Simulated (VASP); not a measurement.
# W (P6_3/mmc) in VASP: notebook, part 3 of 3

VASP 6.6.1. Earlier steps stand in the parts before.

## Step 5: Relaxation of cell and atoms, r2SCAN

This run uses another cell than the first one, of 15.85 Å³/atom.

POSCAR

```
W
1.0
    2.8194180000      0.0000000000      0.0000000000
   -1.4097090000      2.4416880000      0.0000000000
    0.0000000000      0.0000000000      4.6040910000
W
2
Direct
    0.0000000000      0.0000000000      0.0000000000
    0.3333333300      0.6666666700      0.5000000000
```

INCAR.step1

```
ALGO = Normal
EDIFF = 1E-5
EDIFFG = -0.005
ENCUT = 550
GGA = PE
GGA_COMPAT = F
IBRION = 2
ISIF = 3
ISMEAR = 0
LASPH = T
LCHARG = F
LREAL = F
LWAVE = T
NELM = 120
NELMIN = 4
NSW = 100
PREC = Accurate
SIGMA = 0.1
```

INCAR.step2

```
ALGO = Normal
EDIFF = 1E-7
EDIFFG = -0.005
ENCUT = 550
GGA_COMPAT = F
IBRION = 2
ISIF = 3
ISMEAR = 0
ISTART = 1
LASPH = T
LCHARG = F
LMIXTAU = T
LREAL = F
LWAVE = F
METAGGA = R2SCAN
NELM = 120
NELMIN = 4
NSW = 100
PREC = Accurate
SIGMA = 0.1
```

KPOINTS

```
k-points
0
Gamma
  18 18 10
```

Potentials or basis: VASP PAW PBE potentials, release 64 (W_sv).

Started as:

```console
$ cat potpaw_PBE.64/W_sv/POTCAR > POTCAR
$ cp INCAR.step1 INCAR
$ mpirun -np 1 vasp_std > vasp.out
$ cp INCAR.step2 INCAR
$ mpirun -np 1 vasp_std > vasp.out
```

OUTCAR:

```text
EDIFF = 1E-7
   EDIFFG = -0.005
   ENCUT = 550
   IBRION = 2
   ISIF = 3
   ISMEAR = 0
   ISTART = 1
   LASPH = T
   LREAL = F
   METAGGA = R2SCAN
   NELM = 120
   NELMIN = 4
   NSW = 100
   PREC = Accurate

 ion  position               nearest neighbor table
   1  0.000  0.000  0.000-   2 2.82   2 2.82   2 2.82   2 2.82   2 2.82   2 2.82
   2  0.333  0.667  0.500-   1 2.82   1 2.82   1 2.82   1 2.82   1 2.82   1 2.82

  LATTYP: Found a hexagonal cell.
 ALAT       =     2.8194180000
 C/A-ratio  =     1.6329934050

  Lattice vectors:

 A1 = (   2.8194180000,   0.0000000000,   0.0000000000)
 A2 = (  -1.4097090000,   2.4416880000,   0.0000000000)
 A3 = (   0.0000000000,   0.0000000000,   4.6040910000)

Analysis of symmetry for initial positions (statically):
=====================================================================
 Subroutine PRICEL returns:
 Original cell was already a primitive cell.

 Routine SETGRP: Setting up the symmetry group for a
 hexagonal supercell.

 Subroutine GETGRP returns: Found 24 space group operations
 (whereof 12 operations were pure point group operations)
 out of a pool of 24 trial point group operations.

The static configuration has the point symmetry D_3h.
 The point group associated with its full space group is D_6h.

Analysis of symmetry for dynamics (positions and initial velocities):
=====================================================================
 Subroutine PRICEL returns:
 Original cell was already a primitive cell.

 Routine SETGRP: Setting up the symmetry group for a
 hexagonal supercell.

 Subroutine GETGRP returns: Found 24 space group operations
 (whereof 12 operations were pure point group operations)
 out of a pool of 24 trial point group operations.

The dynamic configuration has the point symmetry D_3h.
 The point group associated with its full space group is D_6h.

 Subroutine INISYM returns: Found 24 space group operations
 (whereof 12 operations are pure point group operations),
 and found     1 'primitive' translations

[... 135 lines left out ...]

 number of electron      28.0000002 magnetization

 Free energy of the ion-electron system (eV)
  ---------------------------------------------------
  ext. energy  EPLUGINS =         0.00000000
  ---------------------------------------------------
  free energy    TOTEN  =      -101.36304000 eV

  energy without entropy =     -101.35003125  energy(sigma->0) =     -101.35653562

------------------------ aborting loop because EDIFF is reached ----------------------------------------

  FORCE on cell =-STRESS in cart. coord.  units (eV):
  Direction    XX          YY          ZZ          XY          YZ          ZX
  --------------------------------------------------------------------------------------
  -------------------------------------------------------------------------------------
  Total        0.1500623      0.1500624      4.2396304      0.0000000      0.0000000      0.0000000
  in kB        7.5855783      7.5855807    214.3112848      0.0000000      0.0000000      0.0000000
  external PRESSURE =      76.4941480 kB  Pullay stress =       0.0000000 kB
[... 23 lines left out ...]
--------------------------------------- Ionic step        2  -------------------------------------------

 number of electron      27.9999997 magnetization

 E-fermi :   9.5075     XC(G=0): -14.2756

 val. band max:        9.5067065595   @ k =   0.0556   0.0556   0.1000
 cond. band min:       9.5245883410   @ k =   0.0556   0.0556   0.0000
 fundamental gap:      0.0178817815
 Fermi energy:         9.5075256251

 k-point     1 :       0.0000    0.0000    0.0000
  band No.  band energies     occupation
      1     -66.3411      2.00000
      2     -66.2847      2.00000
      3     -30.2856      2.00000
      4     -29.5369      2.00000
      5     -29.3256      2.00000
      6     -29.3256      2.00000
[... 560 lines left out ...]
  FREE ENERGIE OF THE ION-ELECTRON SYSTEM (eV)
  ---------------------------------------------------
  free  energy   TOTEN  =      -101.4920525665 eV

  energy  without entropy=     -101.4819242791  energy(sigma->0) =     -101.48698842

[... ionic steps 4 to 9 ...]

--------------------------------------- Ionic step       10  -------------------------------------------

 number of electron      28.0000003 magnetization

------------------------ aborting loop because EDIFF is reached ----------------------------------------
[... 67 lines left out ...]
--------------------------------------- Ionic step       12  -------------------------------------------

 number of electron      28.0000003 magnetization

 Free energy of the ion-electron system (eV)
  ---------------------------------------------------
  ext. energy  EPLUGINS =         0.00000000
  ---------------------------------------------------
  free energy    TOTEN  =      -101.56997537 eV

  energy without entropy =     -101.56046870  energy(sigma->0) =     -101.56522203

 E-fermi :  10.4835     XC(G=0): -14.7287

 val. band max:       10.4764440227   @ k =   0.0556   0.0556   0.5000
 cond. band min:      10.4836670876   @ k =   0.3333   0.0556   0.3000
 fundamental gap:      0.0072230649
 Fermi energy:        10.4834668215

 k-point     1 :       0.0000    0.0000    0.0000
  band No.  band energies     occupation
      1     -65.2374      2.00000
      2     -65.1597      2.00000
      3     -29.3301      2.00000
      4     -28.3745      2.00000
      5     -28.1315      2.00000
      6     -28.1315      2.00000
[... 524 lines left out ...]
  FREE ENERGIE OF THE ION-ELECTRON SYSTEM (eV)
  ---------------------------------------------------
  free  energy   TOTEN  =      -101.5699753661 eV

  energy  without entropy=     -101.5604686976  energy(sigma->0) =     -101.56522203

 reached required accuracy - stopping structural energy minimisation
```

OUTCAR.step1:

```text
EDIFF = 1E-5
   EDIFFG = -0.005
   ENCUT = 550
   GGA = PE
   IBRION = 2
   ISIF = 3
   ISMEAR = 0
   LASPH = T
   LREAL = F
   NELM = 120
   NELMIN = 4
   NSW = 100
   PREC = Accurate

[... 1007 lines left out ...]
 fundamental gap:      0.0027257746
 Fermi energy:        10.4614771183

 k-point     1 :       0.0000    0.0000    0.0000
  band No.  band energies     occupation
      1     -63.3186      2.00000
      2     -63.2502      2.00000
      3     -28.0229      2.00000
      4     -27.1361      2.00000
      5     -26.9424      2.00000
      6     -26.9424      2.00000
[... 524 lines left out ...]
  FREE ENERGIE OF THE ION-ELECTRON SYSTEM (eV)
  ---------------------------------------------------
  free  energy   TOTEN  =       -24.9112429918 eV

  energy  without entropy=      -24.8999020055  energy(sigma->0) =      -24.90557250

 reached required accuracy - stopping structural energy minimisation
```

OSZICAR.step1:

```text
N       E                     dE             d eps       ncg     rms          rms(c)
DAV:   1     0.269472262204E+03    0.26947E+03   -0.16962E+04  8000   0.188E+03
DAV:   2    -0.172142432990E+02   -0.28669E+03   -0.28298E+03  8746   0.515E+02
[... 68 lines left out ...]
   8 F= -.24911184E+02 E0= -.24905529E+02  d E =-.546461E-02
       N       E                     dE             d eps       ncg     rms          rms(c)
DAV:   1    -0.249123777288E+02   -0.11943E-02   -0.31464E-02  8008   0.186E+00    0.172E-01
DAV:   2    -0.249114579803E+02    0.91975E-03   -0.13407E-03  8314   0.369E-01    0.790E-02
DAV:   3    -0.249112428016E+02    0.21518E-03   -0.66456E-04  9462   0.207E-01    0.141E-02
DAV:   4    -0.249112429918E+02   -0.19013E-06   -0.30694E-05  6874   0.580E-02
   9 F= -.24911243E+02 E0= -.24905572E+02  d E =-.585618E-04
```

Run time: 1.7 h. Hardware: 1 thread of Oxide Virtual Turin-like, shared host; peak memory 0.23 GiB.

What came out:

```
Free energy                           : -101.5700 eV
Relaxed volume                        : 16.37 Å³/atom
Relaxed cell                          : a = 2.759 Å, b = 2.759 Å, c = 4.968 Å, α = 90.00°, β = 90.00°, γ = 120.00°
Space group after relaxing (to 0.1 Å) : P6_3/mmc (No. 194)
Energy gained by relaxing             : 103.5 meV/atom
Ionic steps                           : 12
Pressure after relaxing               : 0.0 GPa
Band gap on the k mesh                : zero (bands 14 and 15 overlap by 1.79 eV)
```

The path:
| step | energy change (eV) | largest force (eV/Å) | pressure (GPa) | volume (Å³) |
| --- | --- | --- | --- | --- |
| 1 | 0.0000 | 0.0000 | 7.65 | 31.70 |
| 2 | -0.0538 | 0.0000 | -18.66 | 35.19 |
| 3 | -0.1290 | 0.0000 | -9.51 | 33.71 |
| 4 | -0.1673 | 0.0000 | -2.34 | 33.23 |
| 5 | -0.1942 | 0.0000 | -5.53 | 33.42 |
| 6 | -0.2027 | 0.0000 | 3.34 | 32.36 |
| 7 | -0.2069 | 0.0000 | -0.03 | 32.75 |
| 8 | -0.2069 | 0.0000 | -0.14 | 32.76 |
| 9 | -0.2069 | 0.0000 | -0.09 | 32.76 |
| 10 | -0.2069 | 0.0000 | -0.11 | 32.76 |
| 11 | -0.2069 | 0.0000 | 0.05 | 32.74 |
| 12 | -0.2069 | 0.0000 | 0.01 | 32.74 |

Final structure:
```cif
data_structure
_symmetry_space_group_name_H-M 'P 1'
_symmetry_Int_Tables_number 1
_cell_length_a 2.7588
_cell_length_b 2.7588
_cell_length_c 4.9676
_cell_angle_alpha 90.000
_cell_angle_beta 90.000
_cell_angle_gamma 120.000
_cell_volume 32.74
loop_
_atom_site_label
_atom_site_type_symbol
_atom_site_fract_x
_atom_site_fract_y
_atom_site_fract_z
_atom_site_occupancy
W1 W 0.00000 0.00000 0.00000 1
W2 W 0.33333 0.66667 0.50000 1
```

Caveat: the PAW data sets were made with another functional, which shifts forces and pressure a little; spin-orbit coupling is left out, which moves the levels of the heavy elements.

## Step 6: The runs side by side

| task | cell | k mesh | cutoff (eV) | gap on the mesh (eV) | pressure (GPa) | relaxed volume (Å³/atom) |
| --- | --- | --- | --- | --- | --- | --- |
| single point | a = 2.756, b = 2.756, c = 4.960 Å, angles 90.0, 90.0, 120.0°, 2 atoms, atomic positions A | 18 × 18 × 10 | 520 | none | 1.1 | - |
| single point | a = 2.764, b = 2.764, c = 9.832 Å, angles 90.0, 90.0, 120.0°, 4 atoms, atomic positions B | 18 × 18 × 5 | 520 | none | 1.1 | - |
| relaxation of cell and atoms | relaxed from a = 2.756, b = 2.756, c = 9.919 Å, angles 90.0, 90.0, 120.0°, 4 atoms, atomic positions B | 18 × 18 × 5 | 550 | none | 0.0 | 16.32 |
| relaxation of cell and atoms | relaxed from a = 2.819, b = 2.819, c = 4.604 Å, angles 90.0, 90.0, 120.0°, 2 atoms, atomic positions A | 18 × 18 × 10 | 550 | none | 0.0 | 16.37 |

Alike in all rows: level r2SCAN; potentials or basis VASP PAW PBE potentials, release 64 (W_sv); no spin polarisation; smearing gaussian 0.1 eV.

Caveats: the PAW data sets were made with another functional, which shifts forces and pressure a little; spin-orbit coupling is left out, which moves the levels of the heavy elements.

Absolute energies hang on the potentials; compare differences alone.
